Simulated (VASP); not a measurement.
# Te (R-3m) in VASP: notebook

Te is run at these levels: PBE; tasks: single point.

Everything below comes from runs of VASP 6.6.1. Logs are shortened: lines on timing, memory, paths and dates and some standing lists are left out, and cuts for length are marked.

## 1. The cell of the first run

The typed cell holds 2 atoms: a = 4.113 Å, b = 4.113 Å, c = 4.113 Å, α = 59.98°, β = 59.98°, γ = 59.98°.

This isn't the form of Te at room conditions, which is trigonal, of chains.

## 2. Single point, PBE (24.59 Å³/atom)

INCAR reads:

```
PREC = Accurate
ENCUT = 520
EDIFF = 1E-6
ISMEAR = -1
SIGMA = 0.05
LREAL = F
LASPH = T
NELM = 60
ALGO = Normal
ISIF = 2
LWAVE = F
LCHARG = T
GGA = PE
LELF = T
LVHAR = T
NBANDS = 13
```

KPOINTS reads:

```
regular mesh
0
Gamma
  12 12 12
```

POSCAR reads:

```
Te
1.0
    2.0558674186     -1.1869556075      3.3586660989
    0.0000000000      2.3739112150      3.3586660989
   -2.0558674186     -1.1869556075      3.3586660989
Te
2
Direct
    0.2500000000      0.2500000000      0.2500000000
   -0.2500000000     -0.2500000000     -0.2500000000
```

Potentials or basis: VASP PAW PBE potentials, release 64 (Te).

Run with:

```
cat potpaw_PBE.64/Te/POTCAR > POTCAR
mpirun -np 1 vasp_std > vasp.out
```

OUTCAR:

```text
PREC = Accurate
   ENCUT = 520
   EDIFF = 1E-6
   ISMEAR = -1
   LREAL = F
   LASPH = T
   NELM = 60
   ISIF = 2
   GGA = PE

 ion  position               nearest neighbor table
   1  0.250  0.250  0.250-   2 2.91   2 2.91   2 2.91   2 2.91   2 2.91   2 2.91
   2  0.750  0.750  0.750-   1 2.91   1 2.91   1 2.91   1 2.91   1 2.91   1 2.91

  LATTYP: Found a trigonal (rhomboedric) cell.
 ALAT       =     4.1129177503
 COS(alpha) =     0.5002875679

  Lattice vectors:

 A1 = (   2.0558674186,  -1.1869556075,   3.3586660989)
 A2 = (   0.0000000000,   2.3739112150,   3.3586660989)
 A3 = (  -2.0558674186,  -1.1869556075,   3.3586660989)

Analysis of symmetry for initial positions (statically):
=====================================================================
 Subroutine PRICEL returns following result:

  LATTYP: Found a trigonal (rhomboedric) cell.
 ALAT       =     2.9078538388
 COS(alpha) =     0.0002876506

  Lattice vectors:

 A1 = (   2.0558674186,   1.1869556075,   1.6793330494)
 A2 = (  -2.0558674186,   1.1869556075,   1.6793330495)
 A3 = (   0.0000000000,  -2.3739112150,   1.6793330494)

   2 primitive cells build up your supercell.

 Routine SETGRP: Setting up the symmetry group for a
 trigonal (rhombohedral) supercell.

 Subroutine GETGRP returns: Found 12 space group operations
 (whereof 12 operations were pure point group operations)
 out of a pool of 12 trial point group operations.

The static configuration has the point symmetry D_3d.

Analysis of symmetry for dynamics (positions and initial velocities):
=====================================================================
 Subroutine PRICEL returns following result:

  LATTYP: Found a trigonal (rhomboedric) cell.
 ALAT       =     2.9078538388
 COS(alpha) =     0.0002876506

  Lattice vectors:

 A1 = (   2.0558674186,   1.1869556075,   1.6793330494)
 A2 = (  -2.0558674186,   1.1869556075,   1.6793330495)
 A3 = (   0.0000000000,  -2.3739112150,   1.6793330494)

   2 primitive cells build up your supercell.

 Routine SETGRP: Setting up the symmetry group for a
 trigonal (rhombohedral) supercell.

 Subroutine GETGRP returns: Found 12 space group operations
 (whereof 12 operations were pure point group operations)
 out of a pool of 12 trial point group operations.

The dynamic configuration has the point symmetry D_3d.

 Subroutine INISYM returns: Found 12 space group operations
 (whereof 12 operations are pure point group operations),
 and found     2 'primitive' translations

----------------------------------------------------------------------------------------

                                     Primitive cell

  volume of cell :      24.5877

  direct lattice vectors                    reciprocal lattice vectors
     2.055867419  1.186955608  1.679333049     0.243206345  0.140415249  0.198491498
    -2.055867419  1.186955608  1.679333049    -0.243206345  0.140415249  0.198491498
     0.000000000 -2.373911215  1.679333049     0.000000000 -0.280830497  0.198491498

  length of vectors
     2.907853839  2.907853839  2.907853839     0.343896268  0.343896268  0.343896268

  position of ions in fractional coordinates (direct lattice)
     0.500000000  0.500000000  0.500000000

  ion indices of the primitive-cell ions
   primitive index   ion index
                 1           1

----------------------------------------------------------------------------------------

 KPOINTS: regular mesh

Automatic generation of k-mesh.
 Grid dimensions read from file:
 generate k-points for:   12   12   12

 Generating k-lattice:

  Cartesian coordinates                     Fractional coordinates (reciprocal lattice)
     0.020267195 -0.011701271  0.008270479     0.083333333  0.000000000  0.000000000
     0.000000000  0.023402541  0.008270479     0.000000000  0.083333333  0.000000000
    -0.020267195 -0.011701271  0.008270479     0.000000000  0.000000000  0.083333333

  Length of vectors
     0.024820954  0.024820954  0.024820954

  Shift w.r.t. Gamma in fractional coordinates (k-lattice)
     0.000000000  0.000000000  0.000000000

 Subroutine IBZKPT returns following result:
 ===========================================

 Found    189 irreducible k-points:

 Following reciprocal coordinates:
            Coordinates               Weight
  0.000000  0.000000  0.000000      1.000000
  0.083333 -0.000000  0.000000      6.000000
  0.166667 -0.000000  0.000000      6.000000
  0.250000 -0.000000 -0.000000      6.000000
  0.333333 -0.000000 -0.000000      6.000000
  0.416667  0.000000  0.000000      6.000000
[... 16 lines left out ...]
  0.500000  0.166667 -0.000000     12.000000
 -0.416667  0.166667  0.000000     12.000000
 [... further k-points ...]
   k-points           NKPTS =    189   k-points in BZ     NKDIM =    189   number of bands    NBANDS=     13
   number of dos      NEDOS =    301   number of ions     NIONS =      2
   total plane-waves  NPLWV =  32768
   dimension x,y,z NGX =    32 NGY =   32 NGZ =   32
   dimension x,y,z NGXF=    64 NGYF=   64 NGZF=   64
   ions per type =               2
   NGX,Y,Z   is equivalent  to a cutoff of  12.93, 12.93, 12.93 a.u.
   NGXF,Y,Z  is equivalent  to a cutoff of  25.87, 25.87, 25.87 a.u.
 SYSTEM =  unknown system
   PREC   = accura    normal or accurate (medium, high low for compatibility)
   ISTART =      0    job   : 0-new  1-cont  2-samecut
   ICHARG =      2    charge: 1-file 2-atom 10-const
   ISPIN  =      1    spin polarized calculation?
   LNONCOLLINEAR =      F non collinear calculations
   LSORBIT =      F    spin-orbit coupling
   LASPH  =      T    aspherical Exc in radial PAW
   ENCUT  =  520.0 eV  38.22 Ry    6.18 a.u.   7.65  7.65  7.65*2*pi/ulx,y,z
   NELM   =     60;   NELMIN=  2; NELMDL= -5     # of ELM steps
   EDIFF  = 0.1E-05   stopping-criterion for ELM
   LREAL  =      F    real-space projection
   EDIFFG = 0.1E-04   stopping-criterion for IOM
   NSW    =      0    number of steps for IOM
   IBRION =     -1    ionic relax: 0-MD 1-quasi-New 2-CG
   NFREE  =      0    steps in history (QN), initial steepest desc. (CG)
   ISIF   =      2    stress and relaxation
   ISYM   =      2    0-nonsym 1-usesym 2-fastsym
   POTIM  = 0.5000    time-step for ionic-motion
   TEBEG  =    0.0;   TEEND  =   0.0 temperature during run
   PSTRESS=    0.0 pullay stress
   NELECT =      12.0000    total number of electrons
   NUPDOWN=      -1.0000    fix difference up-down
   EMIN   =  10.00;   EMAX   =-10.00  energy-range for DOS
   EFERMI =   0.00;   METHOD = LEGACY
   ISMEAR =    -1;   SIGMA  =   0.05  broadening in eV -4-tet -1-fermi 0-gaus
   EFERMI_NEDOS =   21; number of points for ismear=-14 and -15
   IALGO  =     38    algorithm
   IMIX   =      4    mixing-type and parameters
     AMIX     =   0.40;   BMIX     =  1.00
     AMIX_MAG =   1.60;   BMIX_MAG =  1.00
  volume/ion in A,a.u.               =      24.59       165.93
  Fermi-wavevector in a.u.,A,eV,Ry     =   1.023024  1.933236 14.239573  1.046579
  Thomas-Fermi vector in A             =   2.156736
   LORBIT       =      0    0 simple, 1 ext, 2 COOP (PROOUT), +10 PAW based schemes
   GGA     = PE    functional components
   LHFCALC =     F    Hartree Fock is set to
   AEXX    =    0.0000 exact exchange contribution
   IVDW    =     0    specifies the selected vdW correction
   LEPSILON=     F    determine dielectric tensor
   LRPA    =     F    only Hartree local field effects (RPA)
 non-spin polarized calculation
  energy-cutoff  :      520.00
  volume of cell :       49.18
 maximum number of plane-waves:      1363
   NGX = 15   NGY = 15   NGZ = 15

 number of electron      12.0000000 magnetization

 Free energy of the ion-electron system (eV)
  ---------------------------------------------------
  ext. energy  EPLUGINS =         0.00000000
  ---------------------------------------------------
  free energy    TOTEN  =        -5.10005274 eV

  energy without entropy =       -5.09209272  energy(sigma->0) =       -5.09607273

 E-fermi :  10.8329     XC(G=0): -10.5590

 val. band max:       10.8327340518   @ k =  -0.2500   0.3333   0.2500
 cond. band min:      10.8343546771   @ k =  -0.4167   0.3333   0.0833
 fundamental gap:      0.0016206253
 Fermi energy:        10.8328717622

 k-point     1 :       0.0000    0.0000    0.0000
  band No.  band energies     occupation
      1      -5.5156      2.00000
      2       3.5538      2.00000
      3       6.6028      2.00000
      4       6.6083      2.00000
      5       6.6083      2.00000
      6      12.1914      0.00000
      7      12.1914      0.00000
      8      12.1936      0.00000
      9      14.1164      0.00000
     10      14.1226      0.00000
     11      14.1226      0.00000
     12      16.3819      0.00000
     13      16.3819      0.00000

 k-point     2 :       0.0833   -0.0000    0.0000
  band No.  band energies     occupation
      1      -5.4294      2.00000
      2       3.0852      2.00000
      3       6.6229      2.00000
      4       6.6277      2.00000
      5       6.9176      2.00000
      6      11.7930      0.00000
      7      11.7945      0.00000
      8      11.9347      0.00000
      9      14.0413      0.00000
     10      14.2765      0.00000
     11      14.2821      0.00000
     12      16.9159      0.00000
     13      16.9164      0.00000

 k-point     3 :       0.1667   -0.0000    0.0000
  band No.  band energies     occupation
      1      -5.1715      2.00000
      2       2.0598      2.00000
      3       6.6896      2.00000
      4       6.6941      2.00000
      5       7.4725      2.00000
      6      10.9489      0.17871
      7      10.9497      0.17639
      8      11.3286      0.00010
      9      14.1228      0.00000
     10      14.7456      0.00000
     11      14.7515      0.00000
     12      18.1644      0.00000
     13      18.1656      0.00000
[... 305 lines left out ...]
 k-point    23 :       0.5000    0.1667   -0.0000
  band No.  band energies     occupation
      1      -2.8977      2.00000
      2      -1.6252      2.00000
      3       5.1733      2.00000
      4       6.0144      2.00000
      5       6.5898      2.00000
      6      10.2562      1.99998
      7      10.9636      0.13638
      8      11.8048      0.00000
      9      15.0070      0.00000
     10      18.4120      0.00000
     11      19.0367      0.00000
     12      19.7354      0.00000
     13      20.0730      0.00000

 k-point    24 :      -0.4167    0.1667    0.0000
  band No.  band energies     occupation
      1      -2.5703      2.00000
      2      -2.0164      2.00000
      3       4.7994      2.00000
      4       6.4546      2.00000
      5       7.0629      2.00000
      6       9.5747      2.00000
      7      10.4735      1.99849
      8      12.2922      0.00000
      9      16.4458      0.00000
     10      16.8837      0.00000
     11      17.6109      0.00000
     12      20.8717      0.00000
     13      21.6083      0.00000

 [... further k-points ...]
[... 5 lines left out ...]
  --------------------------------------------------------------------------------------
  -------------------------------------------------------------------------------------
  Total        8.7159142      8.7159142      8.7216709     -0.0000000      0.0000000      0.0000000
  in kB      283.9722279    283.9722279    284.1597840     -0.0000000      0.0000000      0.0000000
  external PRESSURE =     284.0347466 kB  Pullay stress =       0.0000000 kB

 VOLUME and BASIS-vectors are now :
 -----------------------------------------------------------------------------
  energy-cutoff  :      520.00
  volume of cell :       49.18
      direct lattice vectors                 reciprocal lattice vectors
     2.055867419 -1.186955608  3.358666099     0.243206345 -0.140415249  0.099245749
     0.000000000  2.373911215  3.358666099     0.000000000  0.280830497  0.099245749
    -2.055867419 -1.186955608  3.358666099    -0.243206345 -0.140415249  0.099245749

 POSITION                                       TOTAL-FORCE (eV/Angst)
 -----------------------------------------------------------------------------------
      0.00000      0.00000      2.51900        -0.000000      0.000000      0.000000
      0.00000      0.00000      7.55700         0.000000     -0.000000     -0.000000
 -----------------------------------------------------------------------------------
    total drift:                                0.000000     -0.000000     -0.000000

  FREE ENERGIE OF THE ION-ELECTRON SYSTEM (eV)
  ---------------------------------------------------
  free  energy   TOTEN  =        -5.1000527359 eV

  energy  without entropy=       -5.0920927250  energy(sigma->0) =       -5.09607273
```

Wall time 35 s (1 thread of Intel Xeon 6975P-C (Granite Rapids), shared host); peak memory 0.25 GiB.

What came out:

| Property | Result |
| --- | --- |
| Free energy | -5.1001 eV |
| Pressure | 28.4 GPa |
| Band gap on the k mesh | zero (bands 6 and 7 overlap by 3.77 eV) |

Caveat: the cell stands under pressure; spin-orbit coupling is left out, which moves the levels of the heavy elements.

## 3. Single point, PBE (27.87 Å³/atom)

This run uses another cell than the first one, of 27.87 Å³/atom.

INCAR reads:

```
  ALGO = Normal
  EDIFF = 1E-6
  ENCUT = 520
  GGA = PE
  ISIF = 2
  ISMEAR = -1
  LASPH = T
  LCHARG = F
  LREAL = F
  LWAVE = F
  NBANDS = 13
  NELM = 80
  PREC = Accurate
  SIGMA = 0.05
```

KPOINTS reads:

```
k-points
0
Gamma
  12 12 12
```

POSCAR reads:

```
Te
1.0
    2.1434547747     -1.2375241912      3.5017573708
    0.0000000000      2.4750483823      3.5017573708
   -2.1434547747     -1.2375241912      3.5017573708
Te
2
Direct
    0.2500000000      0.2500000000      0.2500000000
   -0.2500000000     -0.2500000000     -0.2500000000
```

Potentials or basis: VASP PAW PBE potentials, release 64 (Te).

Run with:

```
cat potpaw_PBE.64/Te/POTCAR > POTCAR
mpirun -np 1 vasp_std > vasp.out
```

Run time: 29 s. Hardware: 1 thread of Intel Xeon 6975P-C (Granite Rapids), shared host; peak memory 0.25 GiB.

It converged, with:

| Item | Value |
| --- | --- |
| Free energy | -5.8923 eV |
| Pressure | 12.0 GPa |
| Band gap on the k mesh | zero (bands 6 and 7 overlap by 3.93 eV) |

Levels at points of the mesh, in eV from the Fermi level:
```
           k point  band 4  band 5  band 6  band 7  band 8  band 9
(0.00, 0.00, 0.00)   -3.64   -3.64    1.30    1.30    1.30    3.83
(0.50, 0.00, 0.00)   -2.47   -2.47   -2.47   -1.78   -1.78    7.49
(0.50, 0.50, 0.00)   -5.43   -5.43    1.21    3.11    3.12    4.93
(0.50, 0.50, 0.50)   -2.46   -2.46   -2.46   -1.78   -1.78    7.48
```

Caveat: the cell stands under pressure; spin-orbit coupling is left out, which moves the levels of the heavy elements.

(Continued in part 2 of 2.)

The gap in the log of VASP goes by the Fermi energy; the results here count the filled bands.